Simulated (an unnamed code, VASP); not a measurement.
**One calculation of Y3NbO, two programs**

INCAR

```
SYSTEM = Y3NbO
ALGO = Normal
EDIFF = 1E-7
EDIFFG = -0.04
ENCUT = 1340
GGA = PE
GGA_COMPAT = .False.
IBRION = 2
ISIF = 3
ISMEAR = 0
LASPH = .True.
LCHARG = .False.
LREAL = .False.
LWAVE = .False.
NELM = 120
NELMIN = 4
NSW = 90
PREC = Accurate
SIGMA = 0.1
```

File KPOINTS:

```
k-points
0
Gamma
  6 6 4
  0 0 0
```

File POSCAR:

```
Y3NbO
1.0
    5.0323641100      0.0000000000      0.0000000000
   -2.5161820500      4.3581551600      0.0000000000
    0.0000000000      0.0000000000      5.2103111400
Y Nb O
3 1 1
Direct
    0.4671788500      0.0000000000      0.5000000000
    0.0000000000      0.4671788500      0.5000000000
    0.5328211500      0.5328211500      0.5000000000
    0.0000000000      0.0000000000      0.5000000000
    0.0000000000      0.0000000000      0.0000000000
```

Input for the unnamed code:

```yaml
crystal:
  lattice:
    - [5.03236411, 0.0, 0.0]
    - [-2.51618205, 4.35815516, 0.0]
    - [0.0, 0.0, 5.21031114]
  atoms:
    - { symbol: "Y", position: [0.46717885, 0.0, 0.5] }
    - { symbol: "Y", position: [0.0, 0.46717885, 0.5] }
    - { symbol: "Y", position: [0.53282115, 0.53282115, 0.5] }
    - { symbol: Nb, position: [0.0, 0.0, 0.5] }
    - { symbol: O, position: [0.0, 0.0, 0.0] }
basis:
  ecutwfc: 420
kpoints:
  mp_grid: { grid: [6, 6, 4] }
hamiltonian:
  xc: pbe
scf:
  occupations: { method: gaussian, width: 0.1 }
  lower_state_search: "off"
output:
  forces: true
  stress: true
  eigenvalues: true
relax:
  adjacent_minimum: "off"
  f_tol: 0.04
  max_steps: 70
  cell: { stress_tol: 0.4 }
```

Alike in both runs: task relaxation of cell and atoms; functional PBE; k mesh 6 × 6 × 4; occupations gaussian, width 0.1 eV; no spin polarisation.

```csv
,VASP,unnamed code
version,VASP 6.6.1,unnamed code
potentials or method,"VASP PAW PBE potentials, release 64 (Y_sv, Nb_sv, O_h)","scalar-relativistic, plane waves, PAW"
plane-wave cutoff (eV),1340,420
valence electrons in the cell,52,52
```

VASP gave:

| Item | Value |
| --- | --- |
| gap on the k mesh at the Fermi level, each at its own relaxed structure (eV) | none |
| relaxed volume (Å³/atom) | 29.14 |
| relaxed length of the cell vector where the two differ most in proportion (Å) | 6.627 |

Problem. Which values does the unnamed code return?

Solution. gap on the k mesh at the Fermi level, each at its own relaxed structure (eV): none; relaxed volume (Å³/atom): 29.31; relaxed length of the cell vector where the two differ most in proportion (Å): 6.644.

A gap of «none» marks a metal or a gap that the smearing closes.

Noted on VASP's run: the volume moved by over 15 %.

Time and hardware:

|  | unnamed code | VASP |
| --- | --- | --- |
| wall time | 117 s | not given |
| run on | 1 thread | 1 core |
| processor | Arm Neoverse V2 | Intel Xeon 6975P-C (Granite Rapids) |
| launch command | `dft run input.yaml --threads 1 --pin off --max-ram 2560MiB --backend cpu --events-out ev --progress --plain --runs-dir out` | `mpirun -np 1 vasp_std > vasp.out` |

Each time is that of a single run on a shared host, so it is rough. The unnamed code's time covers its whole relaxation, of 16 steps. The unnamed code was a development build.
